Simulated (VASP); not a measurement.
# CsLiCr2Te2S3 (P3m1) in VASP: notebook

Aim: see how the results for CsLiCr2Te2S3 move with the level of theory and the settings. Levels: r2SCAN, r2SCAN+D4. Tasks: single point.

All numbers are computed with VASP 6.6.1; they aren't measurements. Logs are shortened: lines on timing, memory, paths and dates and some standing lists are left out, and cuts for length are marked.

## (1) The cell of the first run

It takes space group P3m1 (No. 156, trigonal). Conventional cell: a = 3.598 Å, b = 3.598 Å, c = 18.695 Å, α = 90.00°, β = 90.00°, γ = 120.00°. Within 4.5 Å of Cs (site symmetry 3m) lie 3 S at 3.36 Å and 6 Cs at 3.60 Å and 3 Te at 3.79 Å and 3 Cr at 4.43 Å. Li (site symmetry 3m) has 6 S at 2.64 to 2.65 Å and 6 Cr at 3.55 to 3.59 Å and 6 Li at 3.60 Å within 3.6 Å. Within 3.2 Å of Cr (site symmetry 3m) lie 3 S at 2.42 Å and 3 Te at 2.74 Å. Within 3.2 Å of Cr (site symmetry 3m) lie 6 S at 2.44 to 2.45 Å. Te (site symmetry 3m) has 9 Te at 3.60 to 4.52 Å and 3 Cs at 3.79 Å within 4.7 Å. Within 3.7 Å of Te (site symmetry 3m) lie 3 Cr at 2.74 Å and 6 Te at 3.60 Å and 3 S at 3.68 Å. S (site symmetry 3m) has 3 Cr at 2.45 Å and 3 Li at 2.64 Å and 3 S at 3.31 Å within 3.4 Å. S (site symmetry 3m) has 3 Cr at 2.42 Å and 3 Li at 2.65 Å within 3.2 Å.

## (2) Single point, r2SCAN, collinear spin, ferromagnetic start

Input file POSCAR:

```
CsLiCr2Te2S3
1.0
    3.5984684843      0.0000000000      0.0000000000
   -1.7992342422      3.1163651222      0.0000000000
    0.0000000000      0.0000000000     18.6949413718
Cs Li Cr Te S
1 1 2 2 3
Direct
    0.0000000000      0.0000000000      0.3797234278
    0.6666666667      0.3333333333      0.0133585479
    0.0000000000      0.0000000000      0.8591427898
    0.3333333333      0.6666666667      0.1702723672
    0.3333333333      0.6666666667      0.5490970310
    0.6666666667      0.3333333333      0.7635848547
    0.0000000000      0.0000000000      0.1007235896
    0.3333333333      0.6666666667      0.9257673626
    0.6666666667      0.3333333333      0.2383400294
```

Input file INCAR.step1:

```
  PREC = Accurate
  ENCUT = 520
  ISMEAR = -1
  SIGMA = 0.05
  LREAL = False
  LASPH = True
  NELM = 150
  ISPIN = 2
  MAGMOM = 0 0 3 3 0 0 0 0 0
  LMAXMIX = 4
  NBANDS = 47
  GGA = PE
  ALGO = Normal
  EDIFF = 1E-4
  LWAVE = True
  LCHARG = False
```

Input file INCAR.step2:

```
  PREC = Accurate
  ENCUT = 520
  EDIFF = 1E-7
  ISMEAR = -1
  SIGMA = 0.05
  LREAL = False
  LASPH = True
  NELM = 150
  ALGO = Normal
  ISIF = 2
  LWAVE = False
  LCHARG = True
  ISPIN = 2
  MAGMOM = 0 0 3 3 0 0 0 0 0
  LORBIT = 11
  LMAXMIX = 4
  METAGGA = R2SCAN
  LMIXTAU = True
  LELF = True
  LVHAR = True
  NBANDS = 47
  ISTART = 1
```

Input file KPOINTS:

```
regular mesh
0
Gamma
  6 6 1
```

Potentials or basis: VASP PAW PBE potentials, release 64 (Cs_sv, Li_sv, Cr_pv, Te, S).

Run with:

```sh
$ cat potpaw_PBE.64/Cs_sv/POTCAR potpaw_PBE.64/Li_sv/POTCAR potpaw_PBE.64/Cr_pv/POTCAR potpaw_PBE.64/Te/POTCAR potpaw_PBE.64/S/POTCAR > POTCAR
$ cp INCAR.step1 INCAR
$ mpirun -np 1 vasp_std > vasp.out
$ cp INCAR.step2 INCAR
$ mpirun -np 1 vasp_std > vasp.out
```

OUTCAR:

```text
PREC = Accurate
   ENCUT = 520
   EDIFF = 1E-7
   ISMEAR = -1
   LREAL = False
   LASPH = True
   NELM = 150
   ISIF = 2
   ISPIN = 2
   LORBIT = 11
   METAGGA = R2SCAN
   ISTART = 1

 ion  position               nearest neighbor table
   1  0.000  0.000  0.380-
   2  0.667  0.333  0.013-   7 2.64   7 2.64   7 2.64   8 2.65   8 2.65   8 2.65
   3  0.000  0.000  0.859-   8 2.42   8 2.42   8 2.42   6 2.74   6 2.74   6 2.74
   4  0.333  0.667  0.170-   9 2.44   9 2.44   9 2.44   7 2.45   7 2.45   7 2.45
   5  0.333  0.667  0.549-
   6  0.667  0.333  0.764-   3 2.74   3 2.74   3 2.74
   7  0.000  0.000  0.101-   4 2.45   4 2.45   4 2.45   2 2.64   2 2.64   2 2.64
   8  0.333  0.667  0.926-   3 2.42   3 2.42   3 2.42   2 2.65   2 2.65   2 2.65
   9  0.667  0.333  0.238-   4 2.44   4 2.44   4 2.44

  LATTYP: Found a hexagonal cell.
 ALAT       =     3.5984684843
 C/A-ratio  =     5.1952494383

  Lattice vectors:

 A1 = (   3.5984684843,   0.0000000000,   0.0000000000)
 A2 = (  -1.7992342422,   3.1163651222,   0.0000000000)
 A3 = (   0.0000000000,   0.0000000000,  18.6949413718)

Analysis of symmetry for initial positions (statically):
=====================================================================
 Subroutine PRICEL returns:
 Original cell was already a primitive cell.

 Routine SETGRP: Setting up the symmetry group for a
 hexagonal supercell.

 Subroutine GETGRP returns: Found  6 space group operations
 (whereof  6 operations were pure point group operations)
 out of a pool of 24 trial point group operations.

The static configuration has the point symmetry C_3v.

Analysis of symmetry for dynamics (positions and initial velocities):
=====================================================================
 Subroutine PRICEL returns:
 Original cell was already a primitive cell.

 Routine SETGRP: Setting up the symmetry group for a
 hexagonal supercell.

 Subroutine GETGRP returns: Found  6 space group operations
 (whereof  6 operations were pure point group operations)
 out of a pool of 24 trial point group operations.

The dynamic configuration has the point symmetry C_3v.

Analysis of structural, dynamic, and magnetic symmetry:
=====================================================================
 Subroutine PRICEL returns:
 Original cell was already a primitive cell.

 Routine SETGRP: Setting up the symmetry group for a
 hexagonal supercell.

 Subroutine GETGRP returns: Found  6 space group operations
 (whereof  6 operations were pure point group operations)
 out of a pool of 24 trial point group operations.

The overall configuration has the point symmetry C_3v.

 Subroutine INISYM returns: Found  6 space group operations
 (whereof  6 operations are pure point group operations),
 and found     1 'primitive' translations

----------------------------------------------------------------------------------------

                                     Primitive cell

  volume of cell :     209.6477

  direct lattice vectors                    reciprocal lattice vectors
     3.598468484  0.000000000  0.000000000     0.277896001  0.160443331  0.000000000
    -1.799234242  3.116365122  0.000000000     0.000000000  0.320886661  0.000000000
     0.000000000  0.000000000 18.694941372     0.000000000  0.000000000  0.053490406

  length of vectors
     3.598468484  3.598468484 18.694941372     0.320886661  0.320886661  0.053490406

  position of ions in fractional coordinates (direct lattice)
     0.000000000  0.000000000  0.379723428
     0.666666667  0.333333333  0.013358548
     0.000000000  0.000000000  0.859142790
     0.333333333  0.666666667  0.170272367
     0.333333333  0.666666667  0.549097031
     0.666666667  0.333333333  0.763584855
     0.000000000  0.000000000  0.100723590
     0.333333333  0.666666667  0.925767363
     0.666666667  0.333333333  0.238340029

  ion indices of the primitive-cell ions
   primitive index   ion index
                 1           1
                 2           2
                 3           3
                 4           4
                 5           5
                 6           6
                 7           7
                 8           8
                 9           9

----------------------------------------------------------------------------------------

 KPOINTS: regular mesh

Automatic generation of k-mesh.
 Grid dimensions read from file:
 generate k-points for:    6    6    1

 Generating k-lattice:

  Cartesian coordinates                     Fractional coordinates (reciprocal lattice)
     0.046316000  0.026740555  0.000000000     0.166666667  0.000000000  0.000000000
     0.000000000  0.053481110  0.000000000     0.000000000  0.166666667  0.000000000
     0.000000000  0.000000000  0.053490406     0.000000000  0.000000000  1.000000000

  Length of vectors
     0.053481110  0.053481110  0.053490406

  Shift w.r.t. Gamma in fractional coordinates (k-lattice)
     0.000000000  0.000000000  0.000000000

[... 61 lines left out ...]
   LEPSILON=     F    determine dielectric tensor
   LRPA    =     F    only Hartree local field effects (RPA)
 spin polarized calculation
  energy-cutoff  :      520.00
  volume of cell :      209.65
 maximum number of plane-waves:      5685
 NGX is ok and might be reduce to    28

 number of electron      66.0000003 magnetization       5.9364944

 Free energy of the ion-electron system (eV)
  ---------------------------------------------------
  ext. energy  EPLUGINS =         0.00000000
  ---------------------------------------------------
  free energy    TOTEN  =      -140.27670338 eV

  energy without entropy =     -140.25633481  energy(sigma->0) =     -140.26651910

 E-fermi :   5.1115     XC(G=0): -10.0145

 val. band max:        5.0735839834   @ k =   0.1667  -0.0000   0.0000
 cond. band min:       5.1528488771   @ k =   0.1667  -0.0000   0.0000
 fundamental gap:      0.0792648937
 Fermi energy:         5.1114502109

 spin component 1

 k-point     1 :       0.0000    0.0000    0.0000
  band No.  band energies     occupation
      1     -42.6916      1.00000
      2     -41.4554      1.00000
      3     -41.4395      1.00000
      4     -41.4395      1.00000
      5     -40.9521      1.00000
      6     -40.9518      1.00000
[... 37 lines left out ...]
     44       8.0558      0.00000
     45       9.5928      0.00000
[... 246 lines left out ...]
      4     -41.4521      1.00000
      5     -40.9655      1.00000
      6     -40.9645      1.00000
[... 37 lines left out ...]
     44       8.7156      0.00000
     45       8.8218      0.00000
 Fermi energy:         5.1114502109

 spin component 2

 k-point     1 :       0.0000    0.0000    0.0000
  band No.  band energies     occupation
      1     -42.6935      1.00000
      2     -37.5291      1.00000
      3     -37.5290      1.00000
      4     -37.5120      1.00000
      5     -37.0269      1.00000
      6     -36.9333      1.00000
[... 37 lines left out ...]
     44       9.6536      0.00000
     45       9.9635      0.00000
[... 246 lines left out ...]
      4     -37.5073      1.00000
      5     -37.0216      1.00000
      6     -36.9514      1.00000
[... 37 lines left out ...]
     44      10.0600      0.00000
     45      10.3227      0.00000
 [bands above 45 left out]

------------------------ aborting loop because EDIFF is reached ----------------------------------------

  FORCE on cell =-STRESS in cart. coord.  units (eV):
  Direction    XX          YY          ZZ          XY          YZ          ZX
  --------------------------------------------------------------------------------------
  -------------------------------------------------------------------------------------
  Total        0.0328808      0.0328808     -0.0405565     -0.0000000      0.0000000      0.0000000
  in kB        0.2512827      0.2512827     -0.3099421     -0.0000000      0.0000000      0.0000000
  external PRESSURE =       0.0642078 kB  Pullay stress =       0.0000000 kB

 VOLUME and BASIS-vectors are now :
 -----------------------------------------------------------------------------
  energy-cutoff  :      520.00
  volume of cell :      209.65
      direct lattice vectors                 reciprocal lattice vectors
     3.598468484  0.000000000  0.000000000     0.277896001  0.160443331  0.000000000
    -1.799234242  3.116365122  0.000000000     0.000000000  0.320886661  0.000000000
     0.000000000  0.000000000 18.694941372     0.000000000  0.000000000  0.053490406

 POSITION                                       TOTAL-FORCE (eV/Angst)
 -----------------------------------------------------------------------------------
      0.00000      0.00000      7.09891        -0.000000     -0.000000      0.010607
      1.79923      1.03879      0.24974        -0.000000      0.000000     -0.027554
      0.00000      0.00000     16.06162         0.000000     -0.000000      0.017523
     -0.00000      2.07758      3.18323         0.000000      0.000000      0.009147
     -0.00000      2.07758     10.26534        -0.000000     -0.000000      0.017370
      1.79923      1.03879     14.27517        -0.000000     -0.000000     -0.012266
      0.00000      0.00000      1.88302        -0.000000     -0.000000     -0.020967
     -0.00000      2.07758     17.30717         0.000000     -0.000000      0.023043
      1.79923      1.03879      4.45575        -0.000000     -0.000000     -0.016902
 -----------------------------------------------------------------------------------
    total drift:                               -0.000003      0.000001     -0.020024

  FREE ENERGIE OF THE ION-ELECTRON SYSTEM (eV)
  ---------------------------------------------------
  free  energy   TOTEN  =      -140.2767033813 eV

  energy  without entropy=     -140.2563348103  energy(sigma->0) =     -140.26651910

 total charge

# of ion       s       p       d       tot
------------------------------------------
    1        1.858   4.709   0.077   6.644
    2        2.005   0.011   0.000   2.016
    3        0.386   6.245   4.066  10.697
    4        0.395   6.258   3.993  10.646
    5        1.417   1.834   0.017   3.268
    6        1.400   1.988   0.036   3.424
    7        1.313   2.468   0.000   3.781
    8        1.313   2.464   0.000   3.777
    9        1.316   2.464   0.000   3.780
--------------------------------------------------
tot         11.403  28.441   8.190  48.034

 magnetization (x)

# of ion       s       p       d       tot
------------------------------------------
    1        0.001  -0.002   0.000  -0.001
    2        0.000  -0.000   0.000  -0.000
    3        0.063   0.039   2.987   3.090
    4        0.067   0.041   2.933   3.041
    5        0.001   0.004   0.000   0.005
    6       -0.006  -0.163   0.003  -0.166
    7       -0.004  -0.073   0.000  -0.077
    8       -0.004  -0.079   0.000  -0.084
    9       -0.005  -0.081   0.000  -0.086
--------------------------------------------------
tot          0.112  -0.314   5.924   5.722
```

It took 29 min on 1 thread of Intel Xeon Platinum 8259CL at 2.50GHz (Skylake/Cascade Lake), shared host; peak memory 0.52 GiB.

Results:

| Property | Result |
| --- | --- |
| Free energy | -140.2767 eV |
| Largest force | 0.028 eV/Å |
| Net moment | 5.94 μB per cell |
| Site moments | Cs -0.00; Li -0.00; Cr +3.09, +3.04; Te +0.01, -0.17; S -0.08, -0.09 (each value once) μB |
| Valence electrons inside the program's atomic spheres | Cs 6.64; Li 2.02; Cr 10.70, 10.65; Te 3.27, 3.42; S 3.78 |

Forces in eV/Å, atoms in the order of the input:
```
Cs   0.000  0.000  0.011
Li   0.000  0.000 -0.028
Cr   0.000  0.000  0.018
Cr   0.000  0.000  0.009
Te   0.000  0.000  0.017
Te   0.000  0.000 -0.012
S    0.000  0.000 -0.021
S    0.000  0.000  0.023
S    0.000  0.000 -0.017
```

Levels at points of the mesh, in eV from the Fermi level:
Spin up:
| k point | band 34 | band 35 | band 36 | band 37 | band 38 | band 39 |
| --- | --- | --- | --- | --- | --- | --- |
| (0.00, 0.00, 0.00) | 0.50 | 0.50 | 1.06 | 1.63 | 1.72 | 1.79 |
| (0.50, 0.00, 0.00) | -1.26 | -1.13 | -0.96 | 0.35 | 0.97 | 1.06 |
Spin down:
| k point | band 26 | band 27 | band 28 | band 29 | band 30 | band 31 | band 32 | band 33 | band 34 | band 35 |
| --- | --- | --- | --- | --- | --- | --- | --- | --- | --- | --- |
| (0.00, 0.00, 0.00) | -1.21 | -1.20 | 0.94 | 0.94 | 1.55 | 1.62 | 1.62 | 2.05 | 2.05 | 2.07 |
| (0.50, 0.00, 0.00) | -2.74 | -2.73 | -1.92 | -1.16 | -0.78 | 0.37 | 0.74 | 1.43 | 1.64 | 2.37 |

Caveat: the cutoff is under 1.25 times the usual one of these potentials, so pressure, stress and relaxed cells hold a basis-set (Pulay) error; the PAW data sets were made with another functional, which shifts forces and pressure a little; spin-orbit coupling is left out, which moves the levels of the heavy elements; the run started ferromagnetic, and an antiferromagnetic order may lie lower in energy. With open d or f shells a metallic result of r2SCAN can be an artefact of self-interaction; +U or a hybrid may open a gap.

## (3) Single point, r2SCAN+D4, collinear spin, ferromagnetic start

This run uses another cell than the first one, of 22.72 Å³/atom.

Input file POSCAR:

```
CsLiCr2Te2S3
1.0
    3.5818505324      0.0000000000      0.0000000000
   -1.7909252662      3.1019735536      0.0000000000
    0.0000000000      0.0000000000     18.4048420869
Cs Li Cr Te S
1 1 2 2 3
Direct
    0.0000000000      0.0000000000      0.3825807811
    0.6666666667      0.3333333333      0.0123096973
    0.0000000000      0.0000000000      0.8571085408
    0.3333333333      0.6666666667      0.1702608406
    0.3333333333      0.6666666667      0.5540395794
    0.6666666667      0.3333333333      0.7599427368
    0.0000000000      0.0000000000      0.0995993470
    0.3333333333      0.6666666667      0.9246989946
    0.6666666667      0.3333333333      0.2394694825
```

Input file INCAR.step1:

```
SYSTEM = CsLiCr2Te2S3
PREC = Accurate
ENCUT = 520
ISMEAR = -1
SIGMA = 0.05
LREAL = .FALSE.
LASPH = .TRUE.
NELM = 150
ISPIN = 2
MAGMOM = 0 0 3 3 0 0 0 0 0
LMAXMIX = 4
NBANDS = 47
GGA = PE
ALGO = Normal
EDIFF = 1E-4
LWAVE = .TRUE.
LCHARG = .FALSE.
```

Input file INCAR.step2:

```
SYSTEM = CsLiCr2Te2S3
PREC = Accurate
ENCUT = 520
EDIFF = 1E-6
ISMEAR = -1
SIGMA = 0.05
LREAL = .FALSE.
LASPH = .TRUE.
NELM = 150
ALGO = Normal
ISIF = 2
LWAVE = .FALSE.
LCHARG = .FALSE.
ISPIN = 2
MAGMOM = 0 0 3 3 0 0 0 0 0
LORBIT = 11
LMAXMIX = 4
METAGGA = R2SCAN
LMIXTAU = .TRUE.
IVDW = 13
VDW_S6 = 1.0
VDW_S8 = 0.6018749
VDW_A1 = 0.51559235
VDW_A2 = 5.77342911
NBANDS = 47
ISTART = 1
```

Input file KPOINTS:

```
Automatic mesh
0
G
  6 6 1
  0 0 0
```

Potentials or basis: VASP PAW PBE potentials, release 64 (Cs_sv, Li_sv, Cr_pv, Te, S).

Run with:

```sh
$ cat potpaw_PBE.64/Cs_sv/POTCAR potpaw_PBE.64/Li_sv/POTCAR potpaw_PBE.64/Cr_pv/POTCAR potpaw_PBE.64/Te/POTCAR potpaw_PBE.64/S/POTCAR > POTCAR
$ cp INCAR.step1 INCAR
$ mpirun -np 1 vasp_std > vasp.out
$ cp INCAR.step2 INCAR
$ mpirun -np 1 vasp_std > vasp.out
```

Run time: 15 min. Hardware: 1 thread of Intel Xeon 8481C, shared host; peak memory 0.53 GiB.

Results (log left out):

```yaml
Free_energy: -141.3598 eV
Largest_force: 0.023 eV/Å
Band_gap_on_the_k_mesh: zero (filled and empty bands overlap)
Net_moment: 5.98 μB per cell
Site_moments: Cs -0.00; Li -0.00; Cr +3.08, +3.03; Te +0.04, -0.16; S -0.07, -0.08 (each value once) μB
Valence_electrons_inside_the_program's_atomic_spheres: Cs 6.65; Li 2.02; Cr 10.71, 10.66; Te 3.27, 3.43; S 3.79, 3.78 (each value once)
Dispersion_energy_per_atom: -0.122 eV
```

Forces in eV/Å, atoms in the order of the input:
```
Cs   0.000  0.000  0.009
Li   0.000  0.000  0.004
Cr   0.000  0.000  0.000
Cr   0.000  0.000  0.010
Te   0.000  0.000  0.014
Te   0.000  0.000 -0.010
S    0.000  0.000 -0.022
S    0.000  0.000  0.020
S    0.000  0.000 -0.023
```

Levels at points of the mesh, in eV from the Fermi level:
Spin up:
| k point | band 33 | band 34 | band 35 | band 36 | band 37 | band 38 | band 39 | band 40 |
| --- | --- | --- | --- | --- | --- | --- | --- | --- |
| (0.00, 0.00, 0.00) | -0.70 | 0.50 | 0.50 | 1.05 | 1.63 | 1.71 | 1.79 | 1.79 |
| (0.50, 0.00, 0.00) | -1.65 | -1.29 | -1.14 | -0.97 | 0.32 | 0.93 | 1.04 | 1.45 |
Spin down:
| k point | band 26 | band 27 | band 28 | band 29 | band 30 | band 31 | band 32 | band 33 | band 34 | band 35 |
| --- | --- | --- | --- | --- | --- | --- | --- | --- | --- | --- |
| (0.00, 0.00, 0.00) | -1.22 | -1.14 | 0.95 | 0.95 | 1.55 | 1.58 | 1.58 | 2.01 | 2.01 | 2.14 |
| (0.50, 0.00, 0.00) | -2.79 | -2.77 | -2.01 | -1.17 | -0.81 | 0.40 | 0.69 | 1.36 | 1.59 | 2.35 |

Caveat: the cutoff is under 1.25 times the usual one of these potentials, so pressure, stress and relaxed cells hold a basis-set (Pulay) error; the PAW data sets were made with another functional, which shifts forces and pressure a little; spin-orbit coupling is left out, which moves the levels of the heavy elements; the run started ferromagnetic, and an antiferromagnetic order may lie lower in energy. With open d or f shells a metallic result of r2SCAN can be an artefact of self-interaction; +U or a hybrid may open a gap.

The gap in the log of VASP goes by the Fermi energy; the results here count the filled bands.